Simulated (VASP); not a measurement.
# Si2Ge2H in VASP: further runs, part 2 of 2

VASP 6.6.1. The steps go on from the part before.

## (3) Single point, PBE

INCAR reads:

```
PREC     = Accurate       # precision mode
ENCUT    = 520            # plane-wave cutoff, eV
EDIFF    = 1E-6           # SCF threshold, eV
ISMEAR   = 0              # smearing method
SIGMA    = 0.05           # smearing width, eV
LREAL    = Auto         
LASPH    = T              # aspherical terms in the spheres
NELM     = 100            # most SCF steps
ALGO     = Normal         # electronic algorithm
ISIF     = 2              # what is computed and relaxed
LWAVE    = F              # write WAVECAR
LCHARG   = F              # write CHGCAR
GGA      = PE             # functional
NBANDS   = 90             # bands
```

KPOINTS reads:

```
Automatic mesh
0
Gamma
  1 1 8
```

POSCAR reads:

```
Si2Ge2H
1.0
   25.4000000000      0.0000000000      0.0000000000
    0.0000000000      9.9000000000      0.0000000000
    0.0000000000      0.0000000000      6.8278463577
Si Ge H
8 8 4
Direct
    0.6939989632      0.4707655000      0.3333333333
    0.7715985485      0.4707655000      0.8333333333
    0.5387997926      0.4707655000      0.3333333333
    0.6163993779      0.4707655000      0.8333333333
    0.3836006221      0.4707655000      0.3333333333
    0.4612002074      0.4707655000      0.8333333333
    0.2284014515      0.4707655000      0.3333333333
    0.3060010368      0.4707655000      0.8333333333
    0.7715985485      0.5292345000      0.1666666667
    0.6163993779      0.5292345000      0.1666666667
    0.6939989632      0.5292345000      0.6666666667
    0.4612002074      0.5292345000      0.1666666667
    0.5387997926      0.5292345000      0.6666666667
    0.3060010368      0.5292345000      0.1666666667
    0.3836006221      0.5292345000      0.6666666667
    0.2284014515      0.5292345000      0.6666666667
    0.8208334216      0.5078625256      0.7275877658
    0.1791665784      0.5078625256      0.2275877658
    0.8224855986      0.4908926078      0.2759607432
    0.1775144014      0.4908926078      0.7759607432
```

Potentials or basis: VASP PAW PBE potentials, release 64 (Si, Ge_d, H).

Run with:

```sh
$ cat potpaw_PBE.64/Si/POTCAR potpaw_PBE.64/Ge_d/POTCAR potpaw_PBE.64/H/POTCAR > POTCAR
$ mpirun -np 1 vasp_std > vasp.out
```

OUTCAR:

```text
PREC = Accurate
   ENCUT = 520
   EDIFF = 1E-6
   ISMEAR = 0
   LREAL = Auto
   LASPH = T
   NELM = 100
   ISIF = 2
   GGA = PE

 ion  position               nearest neighbor table
   1  0.694  0.471  0.333-   9 2.35  10 2.35  11 2.35
   2  0.772  0.471  0.833-  17 1.49  11 2.35   9 2.35
   3  0.539  0.471  0.333-  12 2.35  10 2.35  13 2.35
   4  0.616  0.471  0.833-  11 2.35  13 2.35  10 2.35
   5  0.384  0.471  0.333-  12 2.35  14 2.35  15 2.35
   6  0.461  0.471  0.833-  13 2.35  15 2.35  12 2.35
[... 8 lines left out ...]
  15  0.384  0.529  0.667-   6 2.35   8 2.35   5 2.35
  16  0.228  0.529  0.667-  20 1.54   8 2.35   7 2.35
  17  0.821  0.508  0.728-   2 1.49
  18  0.179  0.508  0.228-   7 1.49
  19  0.822  0.491  0.276-   9 1.54
  20  0.178  0.491  0.776-  16 1.54

  LATTYP: Found a simple orthorhombic cell.
 ALAT       =     6.8278463577
 B/A-ratio  =     1.4499447529
 C/A-ratio  =     3.7200602751

  Lattice vectors:

 A1 = (   0.0000000000,   0.0000000000,  -6.8278463577)
 A2 = (   0.0000000000,   9.9000000000,   0.0000000000)
 A3 = (  25.4000000000,   0.0000000000,   0.0000000000)

Analysis of symmetry for initial positions (statically):
=====================================================================
 Subroutine PRICEL returns:
 Original cell was already a primitive cell.

 Routine SETGRP: Setting up the symmetry group for a
 simple orthorhombic supercell.

 Subroutine GETGRP returns: Found  2 space group operations
 (whereof  1 operations were pure point group operations)
 out of a pool of  8 trial point group operations.

The static configuration has the point symmetry C_1 .
 The point group associated with its full space group is C_1h.

Analysis of symmetry for dynamics (positions and initial velocities):
=====================================================================
[... 150 lines left out ...]
  Thomas-Fermi vector in A             =   1.813327
   LORBIT       =      0    0 simple, 1 ext, 2 COOP (PROOUT), +10 PAW based schemes
   GGA     = PE    functional components
   LHFCALC =     F    Hartree Fock is set to
   AEXX    =    0.0000 exact exchange contribution
   IVDW    =     0    specifies the selected vdW correction
   LEPSILON=     F    determine dielectric tensor
   LRPA    =     F    only Hartree local field effects (RPA)
 non-spin polarized calculation
 Gauss-broadening in eV      SIGMA  =   0.05
  energy-cutoff  :      520.00
  volume of cell :     1716.93
 maximum number of plane-waves:     46295
 NGX is ok and might be reduce to   192
   NGX = 95   NGY = 37   NGZ = 25

 number of electron     147.9999954 magnetization

 Free energy of the ion-electron system (eV)
  ---------------------------------------------------
  ext. energy  EPLUGINS =         0.00000000
  ---------------------------------------------------
  free energy    TOTEN  =       -82.26496155 eV

  energy without entropy =      -82.25911987  energy(sigma->0) =      -82.26204071

 E-fermi :  -2.4614     XC(G=0):  -3.1289

 val. band max:       -2.4830623332   @ k =   0.0000   0.0000   0.0000
 cond. band min:      -2.4396636789   @ k =   0.0000   0.0000   0.0000
 fundamental gap:      0.0433986543
 Fermi energy:        -2.4613630061

 k-point     1 :       0.0000    0.0000    0.0000
  band No.  band energies     occupation
      1     -26.9146      2.00000
      2     -26.9146      2.00000
      3     -26.8989      2.00000
      4     -26.8966      2.00000
      5     -26.8941      2.00000
      6     -26.8935      2.00000
[... 434 lines left out ...]
     85      -0.0882      0.00000
     86      -0.0882      0.00000
 [bands above 86 left out]

------------------------ aborting loop because EDIFF is reached ----------------------------------------

  FORCE on cell =-STRESS in cart. coord.  units (eV):
  Direction    XX          YY          ZZ          XY          YZ          ZX
  --------------------------------------------------------------------------------------
  -------------------------------------------------------------------------------------
  Total       -1.6393656     -0.0594058     -2.4863413      0.0000000     -0.6992381      0.0000000
  in kB       -1.5297968     -0.0554354     -2.3201639      0.0000000     -0.6525038      0.0000000
  external PRESSURE =      -1.3017987 kB  Pullay stress =       0.0000000 kB

 VOLUME and BASIS-vectors are now :
 -----------------------------------------------------------------------------
  energy-cutoff  :      520.00
  volume of cell :     1716.93
      direct lattice vectors                 reciprocal lattice vectors
    25.400000000  0.000000000  0.000000000     0.039370079  0.000000000  0.000000000
     0.000000000  9.900000000  0.000000000     0.000000000  0.101010101  0.000000000
     0.000000000  0.000000000  6.827846358     0.000000000  0.000000000  0.146459066

 POSITION                                       TOTAL-FORCE (eV/Angst)
 -----------------------------------------------------------------------------------
     17.62757      4.66058      2.27595         0.131736      0.010817     -0.101926
     19.59860      4.66058      5.68987        -0.377725      0.072827      0.638295
     13.68551      4.66058      2.27595        -0.022393     -0.004347      0.041192
     15.65654      4.66058      5.68987         0.076422      0.006936      0.000744
      9.74346      4.66058      2.27595        -0.076422      0.006936      0.000744
     11.71449      4.66058      5.68987         0.022393     -0.004347      0.041192
[... 12 lines left out ...]
     20.89113      4.85984      1.88422         0.149489     -0.042491      0.109850
      4.50887      4.85984      5.29814        -0.149489     -0.042491      0.109850
 -----------------------------------------------------------------------------------
    total drift:                                0.000000      0.010608      0.000619

  FREE ENERGIE OF THE ION-ELECTRON SYSTEM (eV)
  ---------------------------------------------------
  free  energy   TOTEN  =       -82.2649615515 eV

  energy  without entropy=      -82.2591198659  energy(sigma->0) =      -82.26204071
```

Run time: 19 min. Hardware: 1 thread of Intel Xeon 6975P-C (Granite Rapids), shared host; peak memory 1.7 GiB.

Results:

- Free energy: -82.2650 eV
- Largest force: 0.745 eV/Å
- Band gap on the k mesh: 0.04 eV

Forces in eV/Å, atoms in the order of the input:
```
Si   0.132  0.011 -0.102
Si  -0.378  0.073  0.638
Si  -0.022 -0.004  0.041
Si   0.076  0.007  0.001
Si  -0.076  0.007  0.001
Si   0.022 -0.004  0.041
Si   0.378  0.073  0.638
Si  -0.132  0.011 -0.102
Ge  -0.351 -0.099 -0.619
Ge   0.069 -0.003 -0.006
Ge   0.118 -0.013  0.109
Ge   0.023  0.007 -0.042
Ge  -0.023  0.007 -0.042
Ge  -0.118 -0.013  0.109
Ge  -0.069 -0.003 -0.006
Ge   0.351 -0.099 -0.619
H    0.175  0.064 -0.129
H   -0.175  0.064 -0.129
H    0.149 -0.042  0.110
H   -0.149 -0.042  0.110
```
